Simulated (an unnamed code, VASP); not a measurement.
W: VASP beside the unnamed code

The input INCAR:

```
SYSTEM = W
PREC     = Accurate       ! precision mode
ENCUT    = 520            ! plane-wave cutoff, eV
EDIFF    = 1E-6           ! SCF threshold, eV
ISMEAR   = 0              ! smearing method
SIGMA    = 0.15           ! smearing width, eV
LREAL    = .False.        ! projectors in reciprocal space
LASPH    = .True.         ! aspherical terms in the spheres
NELM     = 80             ! most SCF steps
ALGO     = Normal         ! electronic algorithm
ISIF     = 2              ! what is computed and relaxed
LWAVE    = .False.        ! write WAVECAR
LCHARG   = .True.         ! write CHGCAR
GGA      = PS             ! functional
LELF     = .True.         ! ELF
LVHAR    = .True.       
NBANDS   = 13             ! bands
```

KPOINTS

```
regular mesh
0
Gamma
  20 20 20
  0 0 0
```

Contents of POSCAR:

```
W
1.0
    0.0000000000      2.0604500000      2.0604500000
    2.0604500000      0.0000000000      2.0604500000
    2.0604500000      2.0604500000      0.0000000000
W
1
Direct
    0.0000000000      0.0000000000      0.0000000000
```

Input for the unnamed code:

```yaml
crystal:
  lattice:
    - [0.0, 2.06045, 2.06045]
    - [2.06045, 0.0, 2.06045]
    - [2.06045, 2.06045, 0.0]
  atoms:
    - { symbol: W, position: [0.0, 0.0, 0.0] }
basis:
  ecutwfc: 420
kpoints:
  mp_grid: { grid: [20, 20, 20] }
hamiltonian:
  xc: pbesol
scf:
  occupations: { method: gaussian, width: 0.15 }
output:
  forces: true
  stress: true
  eigenvalues: true
```

Change from the starting cell: strain +0.015 along x and y, +0.015 along z, atoms carried along.

Alike in both runs: task single point; functional PBEsol; k mesh 20 × 20 × 20; occupations gaussian, width 0.15 eV; no spin polarisation.

|  | VASP | unnamed code |
| --- | --- | --- |
| version | VASP 6.6.1 | unnamed code |
| potentials or method | VASP PAW PBE potentials, release 64 (W_sv) | scalar-relativistic, plane waves, PAW |
| plane-wave cutoff (eV) | 520 | 420 |
| valence electrons in the cell | 14 | 14 |

The unnamed code gave:

| Quantity | Value |
| --- | --- |
| gap on the k mesh at the Fermi level (eV) | none |
| pressure (GPa) | -22.6 |

Question: What did VASP give for the same quantities?

Answer: gap on the k mesh at the Fermi level (eV): none; pressure (GPa): -22.3.

VASP's potentials were made for PBE, not for PBEsol. A gap of «none» marks a metal or a gap that the smearing closes.

Neither program's run includes spin-orbit coupling.

Cost of the runs:

|  | VASP | unnamed code |
| --- | --- | --- |
| wall time | not given | 2.1 s |
| run on | 1 core | 1 thread |
| processor | Intel Xeon Platinum 8259CL (Skylake/Cascade Lake) | Arm Neoverse V2 |
| launch command | `mpirun -np 1 vasp_std > vasp.out` | `dft run input.yaml --threads 1 --pin off --max-ram 2560MiB --backend cpu --events-out ev --progress --plain --runs-dir out` |

Each run was timed once on a shared host, so it is rough. A run may also have computed things that aren't shown. The unnamed code was a development build. These times show the scale of the cost.
